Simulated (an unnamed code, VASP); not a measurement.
**One calculation of Sr6MgAg, two programs**

```
CELL_PARAMETERS angstrom
3.98861 2.30282 4.42976
-3.98861 2.30282 4.42976
0.00000 -4.60565 4.42976
ATOMIC_POSITIONS crystal
Sr 0.20458 0.79542 0.50000
Sr 0.50000 0.20458 0.79542
Sr 0.79542 0.50000 0.20458
Sr 0.79542 0.20458 0.50000
Sr 0.50000 0.79542 0.20458
Sr 0.20458 0.50000 0.79542
Mg 0.50000 0.50000 0.50000
Ag 0.00000 0.00000 0.00000
```

Alike in both runs: task single point; functional PBE; k mesh 3 × 3 × 3; occupations gaussian, width 0.1 eV; no spin polarisation.

|  | VASP | unnamed code |
| --- | --- | --- |
| version | VASP 6.6.1 | unnamed code |
| potentials or method | VASP PAW PBE potentials, release 64 (Sr_sv, Mg, Ag) | scalar-relativistic, plane waves, PAW |
| plane-wave cutoff (eV) | 520 | 420 |
| valence electrons in the cell | 73 | 89 |

|  | VASP | unnamed code | unnamed code less VASP |
| --- | --- | --- | --- |
| gap on the k mesh at the Fermi level (eV) | none | none | - |
| pressure (GPa) | 27.9 | 26.7 | -1.20 |
| traceless stress, the component that is largest in VASP (GPa) | -33.62 | -32.45 | +1.167 |
| rms of the force components (eV/Å) | 4.949 | 4.754 | -0.1952 |

Atom by atom the forces differ by 0.195 eV/Å (rms over components). A gap of «none» marks a metal or a gap that the smearing closes. VASP's potentials hold 73 valence electrons a cell and the unnamed code's 89, so a difference there can come from the potentials and not from the codes.

How long it took:

|  | VASP | unnamed code |
| --- | --- | --- |
| wall time | not given | 1.7 s |
| run on | 1 core | 1 thread |
| processor | Intel Xeon Platinum 8259CL (Skylake/Cascade Lake) | AMD EPYC 9R45 (Zen 5) |
| launch command | `mpirun -np 1 vasp_std > vasp.out` | `dft run input.yaml --threads 1 --pin off --max-ram 2560MiB --backend cpu --events-out ev --progress --plain --runs-dir out` |

Each time is that of a single run on a host shared with other jobs, which can slow it. A run may also have computed things that aren't shown. The unnamed code was a development build.
